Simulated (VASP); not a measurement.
# Ba4Er (Im-3m) in VASP: relaxation of cell and atoms with PBE

Aim: the relaxation of cell and atoms of Ba4Er with PBE.

Program: VASP 6.6.1. These are calculated values, not measurements. Logs are shortened: lines on timing, memory, paths and dates and some standing lists are left out, and cuts for length are marked.

**1. The cell of the first run**

Symmetry: Im-3m, No. 229, cubic system. The conventional cell has a = 7.363 Å, b = 7.363 Å, c = 7.363 Å, α = 90.00°, β = 90.00°, γ = 90.00°. Within 4.2 Å of Ba (site symmetry -3m) lie 2 Er at 3.19 Å and 6 Ba at 3.68 Å. Within 4.2 Å of Er (site symmetry m-3m) lie 8 Ba at 3.19 Å.

The cell was generated, and may not be a known phase.

**2. Relaxation of cell and atoms, PBE**

INCAR reads:

```
SYSTEM = Ba4Er
ALGO = Normal
EDIFF = 1E-7
EDIFFG = -0.08
ENCUT = 500
GGA = PE
GGA_COMPAT = .FALSE.
IBRION = 2
ISIF = 3
ISMEAR = 0
LASPH = .TRUE.
LCHARG = .FALSE.
LMAXMIX = 6
LREAL = .FALSE.
LWAVE = .FALSE.
NELM = 200
NELMIN = 4
NSW = 36
PREC = Accurate
SIGMA = 0.2
```

KPOINTS reads:

```
k-points
0
G
  3 3 3
  0 0 0
```

POSCAR reads:

```
Ba4Er
1.0
   -3.6815085700      3.6815085700      3.6815085700
    3.6815085700     -3.6815085700      3.6815085700
    3.6815085700      3.6815085700     -3.6815085700
Ba Er
4 1
Direct
    0.5000000000      0.5000000000      0.5000000000
    0.0000000000      0.0000000000      0.5000000000
    0.0000000000      0.5000000000      0.0000000000
    0.5000000000      0.0000000000      0.0000000000
    0.0000000000      0.0000000000      0.0000000000
```

Potentials or basis: VASP PAW PBE potentials, release 64 (Ba_sv, Er_3), 4f in core.

Command:

```console
$ cat potpaw_PBE.64/Ba_sv/POTCAR potpaw_PBE.64/Er_3/POTCAR > POTCAR
$ mpirun -np 1 vasp_std > vasp.out
```

OUTCAR:

```text
SYSTEM = Ba4Er
   EDIFF = 1E-7
   EDIFFG = -0.08
   ENCUT = 500
   GGA = PE
   IBRION = 2
   ISIF = 3
   ISMEAR = 0
   LASPH = .TRUE.
   LREAL = .FALSE.
   NELM = 200
   NELMIN = 4
   NSW = 36
   PREC = Accurate

 ion  position               nearest neighbor table
   1  0.500  0.500  0.500-   5 3.19   5 3.19   4 3.68   2 3.68   4 3.68   3 3.68   2 3.68   3 3.68

   2  0.000  0.000  0.500-   5 3.19   5 3.19   4 3.68   1 3.68   3 3.68   3 3.68   4 3.68   1 3.68

   3  0.000  0.500  0.000-   5 3.19   5 3.19   4 3.68   1 3.68   2 3.68   2 3.68   1 3.68   4 3.68

   4  0.500  0.000  0.000-   5 3.19   5 3.19   3 3.68   1 3.68   1 3.68   2 3.68   2 3.68   3 3.68

   5  0.000  0.000  0.000-   1 3.19   2 3.19   3 3.19   4 3.19   2 3.19   3 3.19   4 3.19   1 3.19

  LATTYP: Found a body centered cubic cell.
 ALAT       =     7.3630171400

  Lattice vectors:

 A1 = (  -3.6815085700,   3.6815085700,   3.6815085700)
 A2 = (   3.6815085700,  -3.6815085700,   3.6815085700)
 A3 = (   3.6815085700,   3.6815085700,  -3.6815085700)

Analysis of symmetry for initial positions (statically):
=====================================================================
 Subroutine PRICEL returns:
 Original cell was already a primitive cell.

 Routine SETGRP: Setting up the symmetry group for a
 body centered cubic supercell.

 Subroutine GETGRP returns: Found 48 space group operations
 (whereof 48 operations were pure point group operations)
 out of a pool of 48 trial point group operations.

The static configuration has the point symmetry O_h .

Analysis of symmetry for dynamics (positions and initial velocities):
=====================================================================
 Subroutine PRICEL returns:
 Original cell was already a primitive cell.

 Routine SETGRP: Setting up the symmetry group for a
 body centered cubic supercell.

 Subroutine GETGRP returns: Found 48 space group operations
 (whereof 48 operations were pure point group operations)
 out of a pool of 48 trial point group operations.

The dynamic configuration has the point symmetry O_h .

 Subroutine INISYM returns: Found 48 space group operations
 (whereof 48 operations are pure point group operations),
 and found     1 'primitive' translations

----------------------------------------------------------------------------------------

                                     Primitive cell

  volume of cell :     199.5894

  direct lattice vectors                    reciprocal lattice vectors
    -3.681508570  3.681508570  3.681508570     0.000000000  0.135813890  0.135813890
     3.681508570 -3.681508570  3.681508570     0.135813890  0.000000000  0.135813890
     3.681508570  3.681508570 -3.681508570     0.135813890  0.135813890  0.000000000

  length of vectors
     6.376559892  6.376559892  6.376559892     0.192069845  0.192069845  0.192069845
[... 55 lines left out ...]
   NGXF,Y,Z  is equivalent  to a cutoff of  25.03, 25.03, 25.03 a.u.
 SYSTEM =  Ba4Er
   PREC   = accura    normal or accurate (medium, high low for compatibility)
   ISTART =      0    job   : 0-new  1-cont  2-samecut
   ICHARG =      2    charge: 1-file 2-atom 10-const
   ISPIN  =      1    spin polarized calculation?
   LNONCOLLINEAR =      F non collinear calculations
   LSORBIT =      F    spin-orbit coupling
   LASPH  =      T    aspherical Exc in radial PAW
   ENCUT  =  500.0 eV  36.75 Ry    6.06 a.u.  11.63 11.63 11.63*2*pi/ulx,y,z
   NELM   =    200;   NELMIN=  4; NELMDL= -5     # of ELM steps
   EDIFF  = 0.1E-06   stopping-criterion for ELM
   LREAL  =      F    real-space projection
   EDIFFG = -.8E-01   stopping-criterion for IOM
   NSW    =     36    number of steps for IOM
   IBRION =      2    ionic relax: 0-MD 1-quasi-New 2-CG
   NFREE  =      1    steps in history (QN), initial steepest desc. (CG)
   ISIF   =      3    stress and relaxation
   ISYM   =      2    0-nonsym 1-usesym 2-fastsym
   POTIM  = 0.5000    time-step for ionic-motion
   TEBEG  =    0.0;   TEEND  =   0.0 temperature during run
   PSTRESS=    0.0 pullay stress
   NELECT =      49.0000    total number of electrons
   NUPDOWN=      -1.0000    fix difference up-down
   EMIN   =  10.00;   EMAX   =-10.00  energy-range for DOS
   EFERMI =   0.00;   METHOD = LEGACY
   ISMEAR =     0;   SIGMA  =   0.20  broadening in eV -4-tet -1-fermi 0-gaus
   EFERMI_NEDOS =   21; number of points for ismear=-14 and -15
   IALGO  =     38    algorithm
   IMIX   =      4    mixing-type and parameters
     AMIX     =   0.40;   BMIX     =  1.00
     AMIX_MAG =   1.60;   BMIX_MAG =  1.00
  volume/ion in A,a.u.               =      39.92       269.38
  Fermi-wavevector in a.u.,A,eV,Ry     =   1.025088  1.937135 14.297069  1.050805
  Thomas-Fermi vector in A             =   2.158909
   LORBIT       =      0    0 simple, 1 ext, 2 COOP (PROOUT), +10 PAW based schemes
   GGA     = PE    functional components
   LHFCALC =     F    Hartree Fock is set to
   AEXX    =    0.0000 exact exchange contribution
   IVDW    =     0    specifies the selected vdW correction
   LEPSILON=     F    determine dielectric tensor
   LRPA    =     F    only Hartree local field effects (RPA)
 conjugate gradient relaxation of ions
 non-spin polarized calculation
 Gauss-broadening in eV      SIGMA  =   0.20
  energy-cutoff  :      500.00
  volume of cell :      199.59
 maximum number of plane-waves:      5089
 NGX is ok and might be reduce to    48

--------------------------------------- Ionic step        1  -------------------------------------------

 number of electron      48.9999999 magnetization

 Free energy of the ion-electron system (eV)
  ---------------------------------------------------
  ext. energy  EPLUGINS =         0.00000000
  ---------------------------------------------------
  free energy    TOTEN  =        -7.48447211 eV

  energy without entropy =       -7.30656765  energy(sigma->0) =       -7.39551988

 E-fermi :   3.0038     XC(G=0):  -8.8423

 val. band max:        2.9835835912   @ k =   0.3333   0.0000   0.0000
 cond. band min:       3.1549048375   @ k =  -0.3333   0.3333   0.3333
 fundamental gap:      0.1713212463
 Fermi energy:         3.0037851815

 k-point     1 :       0.0000    0.0000    0.0000
  band No.  band energies     occupation
      1     -25.4423      2.00000
      2     -25.1740      2.00000
      3     -25.1740      2.00000
      4     -25.1740      2.00000
      5     -21.5790      2.00000
      6     -21.5790      2.00000
[... 233 lines left out ...]
--------------------------------------- Ionic step        4  -------------------------------------------

 number of electron      48.9999984 magnetization

 Free energy of the ion-electron system (eV)
  ---------------------------------------------------
  ext. energy  EPLUGINS =         0.00000000
  ---------------------------------------------------
  free energy    TOTEN  =        -9.84299603 eV

  energy without entropy =       -9.60770572  energy(sigma->0) =       -9.72535087

 E-fermi :   1.2052     XC(G=0):  -7.1962

 val. band max:        1.1406399365   @ k =   0.3333   0.0000   0.0000
 cond. band min:       1.2295857226   @ k =   0.3333   0.3333   0.0000
 fundamental gap:      0.0889457861
 Fermi energy:         1.2051574650

 k-point     1 :       0.0000    0.0000    0.0000
  band No.  band energies     occupation
      1     -27.6733      2.00000
      2     -27.6312      2.00000
      3     -27.6312      2.00000
      4     -27.6312      2.00000
      5     -24.1784      2.00000
      6     -24.1784      2.00000
[... 149 lines left out ...]
  FREE ENERGIE OF THE ION-ELECTRON SYSTEM (eV)
  ---------------------------------------------------
  free  energy   TOTEN  =        -9.8429960276 eV

  energy  without entropy=       -9.6077057190  energy(sigma->0) =       -9.72535087

 reached required accuracy - stopping structural energy minimisation
```

OSZICAR:

```text
N       E                     dE             d eps       ncg     rms          rms(c)
DAV:   1     0.395706519097E+03    0.39571E+03   -0.21000E+04   358   0.145E+03
DAV:   2     0.147848804838E+02   -0.38092E+03   -0.37505E+03   440   0.386E+02
DAV:   3    -0.760343460374E+01   -0.22388E+02   -0.21871E+02   372   0.899E+01
[... 55 lines left out ...]
DAV:   9    -0.984299538816E+01   -0.17684E-05   -0.19275E-05   360   0.208E-02    0.117E-03
DAV:  10    -0.984299614585E+01   -0.75769E-06   -0.95335E-07   265   0.430E-03    0.899E-04
DAV:  11    -0.984299627141E+01   -0.12556E-06   -0.46554E-07   151   0.183E-03    0.315E-04
DAV:  12    -0.984299612156E+01    0.14985E-06   -0.52479E-08   131   0.185E-03    0.204E-04
DAV:  13    -0.984299602758E+01    0.93977E-07   -0.17511E-08   131   0.176E-03
   4 F= -.98429960E+01 E0= -.97253509E+01  d E =-.235852E+01
```

Wall time 93 s (1 thread of AMD EPYC 9R45 (Zen 5), shared host); peak memory 0.31 GiB.

Results:

- Free energy: -9.8430 eV
- Relaxed volume: 64.07 Å³/atom
- Relaxed cell: a = 7.466 Å, b = 7.466 Å, c = 7.466 Å, α = 109.47°, β = 109.47°, γ = 109.47°
- Space group after relaxing (to 0.1 Å): Im-3m (No. 229)
- Energy gained by relaxing: 471.7 meV/atom
- Ionic steps: 4
- Pressure after relaxing: 0.1 GPa
- Band gap on the k mesh: zero (an odd number of electrons rules out a gap without spin polarisation)

The path:
| step | energy change (eV) | largest force (eV/Å) | pressure (GPa) | volume (Å³) |
| --- | --- | --- | --- | --- |
| 1 | 0.0000 | 0.0000 | 8.52 | 199.59 |
| 2 | -2.0379 | 0.0000 | 2.14 | 267.41 |
| 3 | -2.3374 | 0.0000 | 0.45 | 306.97 |
| 4 | -2.3585 | 0.0000 | 0.07 | 320.34 |

Final structure:
```
Ba Er
1.0
    -4.31041    4.31041    4.31041
     4.31041   -4.31041    4.31041
     4.31041    4.31041   -4.31041
Ba Er
4 1
Cartesian
  2.1552 2.1552 2.1552
  2.1552 2.1552 -2.1552
  6.4656 2.1552 -2.1552
  2.1552 -2.1552 6.4656
  0.0000 0.0000 0.0000
```

Levels at points of the mesh, in eV from the Fermi level:
```
           k point  band 21  band 22  band 23  band 24  band 25  band 26  band 27  band 28  band 29
(0.00, 0.00, 0.00)    -1.05    -0.85    -0.85    -0.34    -0.34    -0.34     0.18     0.18     1.66
```

Caveat: the k points lie up to 0.34 Å⁻¹ apart in the final cell, too coarse for converged energies and pressures of a metal; the volume moved by over 15 % at a fixed basis, so the end points are rough; spin-orbit coupling is left out, which moves the levels of the heavy elements; the 4f electrons are frozen in the core, so they carry no moment and show no levels.

The gap in the log of VASP goes by the Fermi energy; the results here count the filled bands.